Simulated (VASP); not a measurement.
CsSrF3: single point with LDA

The system is CsSrF3.

```
Cs Sr F
1.0
     4.76325    0.00000    0.00000
     0.00000    4.76325    0.00000
     0.00000    0.00000    4.76325
Cs Sr F
1 1 3
Direct
  0.00000 0.00000 0.00000
  0.50000 0.50000 0.50000
  0.00000 0.50000 0.50000
  0.50000 0.00000 0.50000
  0.50000 0.50000 0.00000
```

| Item | Value |
| --- | --- |
| Program | VASP 6.6.1 |
| Task | single point |
| Functional | LDA |
| Potentials or basis | VASP PAW LDA potentials, release 64 (Cs_sv, Sr_sv, F) |
| Cutoff | 600 eV |
| k mesh | 3 × 3 × 3 |
| Occupations | gaussian, width 0.01 eV |
| Spin | no spin polarisation |
| Dipole correction | no |
| Further INCAR settings | ALGO = Normal; EDIFF = 1e-06; NBANDS = 28 |

```
Pressure               : -3.1 GPa
Band gap on the k mesh : 6.03 eV
```

Levels at points of the mesh, in eV from the valence-band top:
```
           k point  band 18  band 19  band 20  band 21  band 22  band 23
(0.00, 0.00, 0.00)     0.00     0.00     0.00     6.03     7.56     7.56
```

It took 13 s on 1 thread of Intel Xeon 8481C (shared host), peak memory 0.21 GiB.

Caveat: the k points lie up to 0.44 Å⁻¹ apart; spin-orbit coupling is left out, which moves the levels of the heavy elements.
